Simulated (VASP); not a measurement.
A run of VASP 6.6.1 is set up as follows.

INCAR

```
  PREC = Accurate
  ENCUT = 600
  EDIFF = 1E-6
  ISMEAR = 0
  SIGMA = 0.05
  LREAL = F
  LASPH = T
  NELM = 120
  ALGO = Normal
  ISIF = 2
  LWAVE = F
  LCHARG = F
  GGA = PE
  NBANDS = 19
  GGA_COMPAT = F
```

KPOINTS

```
regular mesh
0
Gamma
  8 8 8
```

The input POSCAR:

```
ZrO2
1.0
    0.0000000000      2.6462174379      2.5625969669
    2.6462174379      0.0000000000      2.5625969669
    2.6462174379      2.6462174379      0.0000000000
Zr O
1 2
Direct
    0.0000000000      0.0000000000      0.0000000000
    0.2500000000      0.2500000000      0.2500000000
    0.7500000000      0.7500000000      0.7500000000
```

Potentials or basis: VASP PAW PBE potentials, release 64 (Zr_sv, O).

Run with:

```sh
$ cat potpaw_PBE.64/Zr_sv/POTCAR potpaw_PBE.64/O/POTCAR > POTCAR
$ mpirun -np 1 vasp_std > vasp.out
```

Q: Predict the pressure.

A: -14.1 GPa.

Q: Predict the band gap on the k mesh.

A: 2.76 eV, indirect (least direct gap 3.22 eV).

Stress tensor (GPa, compression positive):
```
-18.29   0.00   0.00
  0.00 -18.29   0.00
  0.00   0.00  -5.84
```

 A k mesh can miss the band edges.

The PBE single point behind this (3 atoms in its input) took 60 s of wall time on one MPI rank of Intel Xeon Platinum 8488C (Sapphire Rapids). The host was shared with other jobs, which can slow a run.
